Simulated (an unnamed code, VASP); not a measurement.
SiGe3O8: VASP beside the unnamed code

Contents of INCAR:

```
  PREC = Accurate
  ENCUT = 600
  EDIFF = 1E-6
  ISMEAR = 0
  SIGMA = 0.1
  LREAL = False
  LASPH = True
  NELM = 120
  ALGO = Normal
  ISIF = 2
  LWAVE = False
  LCHARG = False
  GGA = PE
  NBANDS = 59
  GGA_COMPAT = False
```

File KPOINTS:

```
regular mesh
0
Gamma
  4 4 4
```

File POSCAR:

```
SiGe3O8
1.0
    4.6203695300      0.0000000000      0.0000000000
    0.0000000000      4.6203695300      0.0000000000
    0.0000000000      0.0000000000      6.8181560800
Si Ge O
1 3 8
Direct
    0.5000000000      0.5000000000      0.0000000000
    0.5000000000      0.0000000000      0.7500000000
    0.0000000000      0.5000000000      0.2500000000
    0.0000000000      0.0000000000      0.5000000000
    0.2500000000      0.9032138700      0.6250000000
    0.7500000000      0.4032138700      0.1250000000
    0.9032138700      0.7500000000      0.3750000000
    0.4032138700      0.2500000000      0.8750000000
    0.0967861300      0.2500000000      0.3750000000
    0.5967861300      0.7500000000      0.8750000000
    0.7500000000      0.0967861300      0.6250000000
    0.2500000000      0.5967861300      0.1250000000
```

Input for the unnamed code:

```yaml
crystal:
  lattice:
    - [4.62036953, 0.0, 0.0]
    - [0.0, 4.62036953, 0.0]
    - [0.0, 0.0, 6.81815608]
  atoms:
    - { symbol: Si, position: [0.5, 0.5, 0.0] }
    - { symbol: Ge, position: [0.5, 0.0, 0.75] }
    - { symbol: Ge, position: [0.0, 0.5, 0.25] }
    - { symbol: Ge, position: [0.0, 0.0, 0.5] }
    - { symbol: O, position: [0.25, 0.90321387, 0.625] }
    - { symbol: O, position: [0.75, 0.40321387, 0.125] }
    - { symbol: O, position: [0.90321387, 0.75, 0.375] }
    - { symbol: O, position: [0.40321387, 0.25, 0.875] }
    - { symbol: O, position: [0.09678613, 0.25, 0.375] }
    - { symbol: O, position: [0.59678613, 0.75, 0.875] }
    - { symbol: O, position: [0.75, 0.09678613, 0.625] }
    - { symbol: O, position: [0.25, 0.59678613, 0.125] }
basis:
  ecutwfc: 420
kpoints:
  mp_grid: { grid: [4, 4, 4] }
hamiltonian:
  xc: pbe
scf:
  occupations: { method: gaussian, width: 0.1 }
  lower_state_search: "off"
output:
  forces: true
  stress: true
  eigenvalues: true
```

Alike in both runs: task single point; functional PBE; k mesh 4 × 4 × 4; occupations gaussian, width 0.1 eV; no spin polarisation.

|  | VASP | unnamed code |
| --- | --- | --- |
| version | VASP 6.6.1 | unnamed code |
| potentials or method | VASP PAW PBE potentials, release 64 (Si, Ge_d, O) | scalar-relativistic, plane waves, PAW |
| plane-wave cutoff (eV) | 600 | 420 |
| valence electrons in the cell | 94 | 94 |

|  | VASP | unnamed code | unnamed code less VASP |
| --- | --- | --- | --- |
| gap on the k mesh at the Fermi level (eV) | 6.44 | 6.46 | +0.012 |
| least direct gap on the mesh (eV) | 6.53 | 6.54 | +0.011 |
| rms of the force components (eV/Å) | 4.228 | 4.454 | +0.2261 |

Atom by atom the forces differ by 0.235 eV/Å (rms over components). With one functional, cell and mesh, what is left measures potentials, basis and numerics.

Time and hardware:

- unnamed code: 17 s of wall time on 1 thread of an Intel Xeon at 2.7 GHz, started by `dft run input.yaml --threads 1 --pin off --max-ram 2560MiB --backend cpu --events-out ev --progress --plain --runs-dir out`.

Each run was timed once on a host shared with other jobs, which can slow it. A run may also have computed things that aren't shown. The unnamed code was a development build.
